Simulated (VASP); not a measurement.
# Na16Cu (a cell with a defect) in VASP: notebook, part 2 of 2

VASP 6.6.1.

## Step 4: Single point, PBE

Contents of INCAR:

```
SYSTEM = Na16Cu
  ALGO = Normal
  EDIFF = 1E-6
  ENCUT = 520
  GGA = PE
  ISIF = 2
  ISMEAR = 0
  LASPH = .TRUE.
  LCHARG = .FALSE.
  LREAL = Auto
  LWAVE = .FALSE.
  NBANDS = 76
  NELM = 60
  PREC = Accurate
  SIGMA = 0.15
```

Contents of KPOINTS:

```
k-points
0
G
  2 2 2
  0 0 0
```

Contents of POSCAR:

```
Na16Cu
1.0
    8.4600000000      0.0000000000      0.0000000000
    0.0000000000      8.4600000000      0.0000000000
    0.0000000000      0.0000000000      8.4600000000
Na Cu
16 1
Direct
    0.0087211358      0.0000707455      0.0519904351
    0.4475676495      0.0003254418     -0.0401542211
   -0.0188380432      0.5001792250      0.0227076900
    0.0081172567      0.0000443166      0.4468776408
    0.2695779123      0.2727688176      0.2498993975
    0.5374610117      0.5004320013     -0.0242911164
    0.4475158086      0.0003178721      0.5395446061
    0.7137885509      0.2259492203      0.2494768183
   -0.0186678093      0.5001765604      0.4770192445
    0.2697901048      0.7274387470      0.2498737608
    0.2428759106      0.3031460046      0.7498565462
    0.5373021274      0.5004268256      0.5239629242
    0.7136680083      0.7744424333      0.2494480506
    0.8036778881      0.2103813250      0.7496711732
    0.2424352522      0.6978350775      0.7498561871
    0.8035778387      0.7901581264      0.7496851871
    0.1257721570      0.0006237699      0.7492823460
```

Potentials or basis: VASP PAW PBE potentials, release 64 (Na_pv, Cu).

The run is started by

```bash
$ cat potpaw_PBE.64/Na_pv/POTCAR potpaw_PBE.64/Cu/POTCAR > POTCAR
$ mpirun -np 1 vasp_std > vasp.out
```

OUTCAR:

```text
SYSTEM = Na16Cu
   EDIFF = 1E-6
   ENCUT = 520
   GGA = PE
   ISIF = 2
   ISMEAR = 0
   LASPH = .TRUE.
   LREAL = Auto
   NELM = 60
   PREC = Accurate

 ion  position               nearest neighbor table
   1  0.009  0.000  0.052-  17 2.75
   2  0.448  0.000  0.960-
   3  0.981  0.500  0.023-
   4  0.008  0.000  0.447-  17 2.75
   5  0.270  0.273  0.250-
   6  0.537  0.500  0.976-
   7  0.448  0.000  0.540-
   8  0.714  0.226  0.249-
   9  0.981  0.500  0.477-
  10  0.270  0.727  0.250-
  11  0.243  0.303  0.750-  17 2.74
  12  0.537  0.500  0.524-
  13  0.714  0.774  0.249-
  14  0.804  0.210  0.750-
  15  0.242  0.698  0.750-  17 2.75
  16  0.804  0.790  0.750-
  17  0.126  0.001  0.749-  11 2.74  15 2.75   4 2.75   1 2.75

  LATTYP: Found a simple cubic cell.
 ALAT       =     8.4600000000

  Lattice vectors:

 A1 = (   8.4600000000,   0.0000000000,   0.0000000000)
 A2 = (   0.0000000000,   8.4600000000,   0.0000000000)
 A3 = (   0.0000000000,   0.0000000000,   8.4600000000)

Analysis of symmetry for initial positions (statically):
=====================================================================
 Subroutine PRICEL returns:
 Original cell was already a primitive cell.

 Routine SETGRP: Setting up the symmetry group for a
 simple cubic supercell.

 Subroutine GETGRP returns: Found  1 space group operations
 (whereof  1 operations were pure point group operations)
 out of a pool of 48 trial point group operations.

The static configuration has the point symmetry C_1 .

Analysis of symmetry for dynamics (positions and initial velocities):
=====================================================================
[... 142 lines left out ...]
     AMIX     =   0.40;   BMIX     =  1.00
     AMIX_MAG =   1.60;   BMIX_MAG =  1.00
  volume/ion in A,a.u.               =      35.62       240.36
  Fermi-wavevector in a.u.,A,eV,Ry     =   0.962364  1.818605 12.600968  0.926145
  Thomas-Fermi vector in A             =   2.091817
   LORBIT       =      0    0 simple, 1 ext, 2 COOP (PROOUT), +10 PAW based schemes
   GGA     = PE    functional components
   LHFCALC =     F    Hartree Fock is set to
   AEXX    =    0.0000 exact exchange contribution
   IVDW    =     0    specifies the selected vdW correction
   LEPSILON=     F    determine dielectric tensor
   LRPA    =     F    only Hartree local field effects (RPA)
 non-spin polarized calculation
 Gauss-broadening in eV      SIGMA  =   0.15
  energy-cutoff  :      520.00
  volume of cell :      605.50
 maximum number of plane-waves:     16384
 NGX is ok and might be reduce to    64

 number of electron     123.0000014 magnetization

 Free energy of the ion-electron system (eV)
  ---------------------------------------------------
  ext. energy  EPLUGINS =         0.00000000
  ---------------------------------------------------
  free energy    TOTEN  =       -23.64521265 eV

  energy without entropy =      -23.49138617  energy(sigma->0) =      -23.56829941

 E-fermi :   0.2641     XC(G=0):  -6.6210

 val. band max:        0.2284877414   @ k =   0.5000   0.5000   0.0000
 cond. band min:       0.2742591392   @ k =   0.5000   0.5000   0.0000
 fundamental gap:      0.0457713978
 Fermi energy:         0.2641383794

 k-point     1 :       0.0000    0.0000    0.0000
  band No.  band energies     occupation
      1     -24.6244      2.00000
      2     -24.6164      2.00000
      3     -24.6162      2.00000
      4     -24.6140      2.00000
      5     -24.6096      2.00000
      6     -24.6075      2.00000
[... 597 lines left out ...]
     72       2.6858      0.00000
     73       2.7019      0.00000
 [bands above 73 left out]

------------------------ aborting loop because EDIFF is reached ----------------------------------------

  FORCE on cell =-STRESS in cart. coord.  units (eV):
  Direction    XX          YY          ZZ          XY          YZ          ZX
  --------------------------------------------------------------------------------------
  -------------------------------------------------------------------------------------
  Total       -0.3806686      0.9497589      0.9403468      0.0057900     -0.0000893      0.0061340
  in kB       -1.0072716      2.5131179      2.4882129      0.0153208     -0.0002362      0.0162310
  external PRESSURE =       1.3313531 kB  Pullay stress =       0.0000000 kB

 VOLUME and BASIS-vectors are now :
 -----------------------------------------------------------------------------
  energy-cutoff  :      520.00
  volume of cell :      605.50
      direct lattice vectors                 reciprocal lattice vectors
     8.460000000  0.000000000  0.000000000     0.118203310  0.000000000  0.000000000
     0.000000000  8.460000000  0.000000000     0.000000000  0.118203310  0.000000000
     0.000000000  0.000000000  8.460000000     0.000000000  0.000000000  0.118203310

 POSITION                                       TOTAL-FORCE (eV/Angst)
 -----------------------------------------------------------------------------------
      0.07378      0.00060      0.43984         0.001713     -0.000079     -0.000459
      3.78642      0.00275      8.12030         0.005859     -0.000145     -0.001502
      8.30063      4.23152      0.19211         0.005104      0.000069      0.001152
      0.06867      0.00037      3.78058         0.002299     -0.000103      0.001226
      2.28063      2.30762      2.11415        -0.003215      0.003074     -0.000319
      4.54692      4.23365      8.25450        -0.002001     -0.000582     -0.004255
[... 9 lines left out ...]
      6.79827      6.68474      6.34234        -0.005527      0.000857      0.000025
      1.06403      0.00528      6.33893        -0.002157     -0.001590      0.001383
 -----------------------------------------------------------------------------------
    total drift:                               -0.001458     -0.000427      0.000125

  FREE ENERGIE OF THE ION-ELECTRON SYSTEM (eV)
  ---------------------------------------------------
  free  energy   TOTEN  =       -23.6452126502 eV

  energy  without entropy=      -23.4913861662  energy(sigma->0) =      -23.56829941
```

Wall time 9.1 min (1 thread of Intel Xeon 8481C, shared host); peak memory 0.66 GiB.

Results:

```
Free energy            : -23.6452 eV
Pressure               : 0.1 GPa
Largest force          : 0.006 eV/Å
Band gap on the k mesh : zero (an odd number of electrons rules out a gap without spin polarisation)
```

Forces in eV/Å, atoms in the order of the input:
```
Na   0.002  0.000  0.000
Na   0.006  0.000 -0.002
Na   0.005  0.000  0.001
Na   0.002  0.000  0.001
Na  -0.003  0.003  0.000
Na  -0.002 -0.001 -0.004
Na   0.006  0.000  0.001
Na   0.000 -0.003  0.000
Na   0.003  0.000 -0.002
Na  -0.004 -0.002  0.000
Na  -0.002 -0.001  0.000
Na   0.000  0.000  0.002
Na   0.001  0.004  0.001
Na  -0.006  0.000  0.000
Na  -0.001  0.001  0.000
Na  -0.006  0.001  0.000
Cu  -0.002 -0.002  0.001
```

Stress tensor (GPa, compression positive):
```
-0.10  0.00  0.00
 0.00  0.25  0.00
 0.00  0.00  0.25
```

Caveat: the k points lie up to 0.37 Å⁻¹ apart, too coarse for converged energies and pressures of a metal.

The gap in the log of VASP goes by the Fermi energy; the results here count the filled bands.